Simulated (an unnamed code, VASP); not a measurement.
# One calculation of PbO2, two programs

File INCAR:

```
PREC = Accurate
ENCUT = 520
EDIFF = 1E-6
ISMEAR = 0
SIGMA = 0.05
LREAL = F
LASPH = T
NELM = 80
ALGO = Normal
ISIF = 2
LWAVE = F
LCHARG = F
GGA = PE
NBANDS = 35
```

The input KPOINTS:

```
Automatic mesh
0
Gamma
  8 8 5
```

The input POSCAR:

```
PbO2
1.0
    3.4155353807      0.0000000000      0.0000000000
   -3.4155353807      5.9158808144      0.0000000000
    0.0000000000      0.0000000000      5.3175105275
Pb O
2 4
Direct
    0.0000000000      0.0000000000      0.0000000000
    0.0000000000      0.5000000000      0.0000000000
    0.3333333333      0.3333333333      0.1995785799
    0.6666666667      0.1666666667      0.8004214201
    0.3333333333      0.8333333333      0.1995785799
    0.6666666667      0.6666666667      0.8004214201
```

Input for the unnamed code:

```yaml
crystal:
  lattice:
    - [3.4155353807, 0.0, 0.0]
    - [-3.4155353807, 5.9158808144, 0.0]
    - [0.0, 0.0, 5.3175105275]
  atoms:
    - { symbol: Pb, position: [0.0, 0.0, 0.0] }
    - { symbol: O, position: [0.3333333333, 0.3333333333, 0.1995785799] }
    - { symbol: O, position: [0.6666666667, 0.1666666667, 0.8004214201] }
    - { symbol: Pb, position: [0.0, 0.5, 0.0] }
    - { symbol: O, position: [0.3333333333, 0.8333333333, 0.1995785799] }
    - { symbol: O, position: [0.6666666667, 0.6666666667, 0.8004214201] }
basis:
  ecutwfc: 420
  ecutrho_ratio: 4
kpoints:
  mp_grid: { grid: [8, 8, 5] }
hamiltonian:
  xc: pbe
scf:
  occupations: { method: gaussian, width: 0.05 }
output:
  forces: true
  stress: true
  eigenvalues: true
```

Alike in both runs: task single point; functional PBE; k mesh 8 × 8 × 5; occupations gaussian, width 0.05 eV; no spin polarisation.

|  | VASP | unnamed code |
| --- | --- | --- |
| version | VASP 6.6.1 | unnamed code |
| potentials or method | VASP PAW PBE potentials, release 64 (Pb_d, O) | scalar-relativistic, plane waves, PAW |
| plane-wave cutoff (eV) | 520 | 420 |
| valence electrons in the cell | 52 | 52 |

```csv
,VASP,unnamed code,unnamed code less VASP
gap on the k mesh at the Fermi level (eV),0.86,0.88,+0.021
least direct gap on the mesh (eV),0.92,0.94,+0.021
pressure (GPa),0.2,0.0,-0.23
rms of the force components (eV/Å),0.016,0.000,-0.0154
```

Neither program's run includes spin-orbit coupling.

Time and hardware:

- unnamed code: 8.5 s of wall time on 2 threads of an Arm Neoverse V2, started by `dft run input.yaml --threads 2 --pin off --max-ram 2662MiB --backend cpu --events-out ev --progress --plain --runs-dir out`.

Each time is that of a single run on a shared host, so it is rough. A time includes anything else that the run computed. The unnamed code was a development build. These times show the scale of the cost.
